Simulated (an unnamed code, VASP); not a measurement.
**Two plane-wave programs on Ca**

```
CELL_PARAMETERS angstrom
0.00000 2.79420 2.79420
2.90597 0.00000 2.79420
2.90597 2.79420 0.00000
ATOMIC_POSITIONS crystal
Ca 0.00000 0.00000 0.00000
```

Change from the starting cell: strain +0.0400 x Voigt [1, 0, 0, 0, 0, 0], atoms carried along.

Alike in both runs: task single point; functional LDA; k mesh 14 × 14 × 14; occupations gaussian, width 0.15 eV; no spin polarisation.

|  | VASP | unnamed code |
| --- | --- | --- |
| version | VASP 6.6.1 | unnamed code |
| potentials or method | VASP PAW LDA potentials, release 64 (Ca_sv) | scalar-relativistic, plane waves, PAW |
| plane-wave cutoff (eV) | 520 | 420 |
| valence electrons in the cell | 10 | 10 |

```csv
,VASP,unnamed code,unnamed code less VASP
gap on the k mesh at the Fermi level (eV),none,none,-
pressure (GPa),-2.6,-2.6,0.00
"traceless stress, the component that is largest in VASP (GPa)",-0.23,-0.23,0.000
```

LDA's correlation is that of Perdew and Zunger in VASP and of Perdew and Wang (1992) in the unnamed code. A gap of «none» marks a metal or a gap that the smearing closes.

Cost of the runs:

- unnamed code: 5.6 s of wall time on 1 thread (processor not recorded), started by `dft run input.yaml --threads 1 --pin off --max-ram 1228MiB --backend cpu --events-out ev --progress --plain --runs-dir out`.

Each run was timed once on a shared host, so it is rough. A run may also have computed things that aren't shown. The unnamed code was a development build.
